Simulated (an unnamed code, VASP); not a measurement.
# CdSe: VASP beside the unnamed code

```xyz
4
Lattice="4.3838 0.0000 0.0000 -2.1919 3.7965 0.0000 0.0000 0.0000 7.1529" Properties=species:S:1:pos:R:3 pbc="T T T"
Cd    2.1919    1.2655   -0.0027
Cd    0.0000    2.5310    3.5737
Se    2.1919    1.2655    2.6851
Se    0.0000    2.5310    6.2616
```

Alike in both runs: functional PBE; k mesh 6 × 6 × 4; occupations gaussian, width 0.02 eV; no spin polarisation.

The unnamed code relaxed the structure, and its values are those at the end. VASP's run is a single point on that final structure, the one shown.

|  | VASP | unnamed code |
| --- | --- | --- |
| version | VASP 6.6.1 | unnamed code |
| potentials or method | VASP PAW PBE potentials, release 64 (Cd, Se) | scalar-relativistic, plane waves, PAW |
| plane-wave cutoff (eV) | 520 | 420 |
| valence electrons in the cell | 36 | 72 |

```tsv
	VASP	unnamed code	unnamed code less VASP
gap on the k mesh at the Fermi level (eV)	0.54	0.54	+0.002
least direct gap on the mesh (eV)	0.54	0.54	+0.002
pressure (GPa)	0.2	0.0	-0.25
```

VASP's potentials hold 36 valence electrons a cell and the unnamed code's 72, so a difference there can come from the potentials and not from the codes.

Cost of the runs:

|  | VASP | unnamed code |
| --- | --- | --- |
| wall time | not given | 32 s |
| run on | 1 core | 1 thread |
| processor | Intel Xeon Platinum 8375C (Ice Lake) | Intel Xeon Platinum 8488C (Sapphire Rapids) |
| launch command | `mpirun -np 1 vasp_std > vasp.out` | `dft run input.yaml --threads 1 --pin off --max-ram 2560MiB --backend cpu --events-out ev --progress --plain --runs-dir out` |

Each run was timed once on a host shared with other jobs, which can slow it. The unnamed code's time covers its whole relaxation, of 5 steps. The unnamed code was a development build.
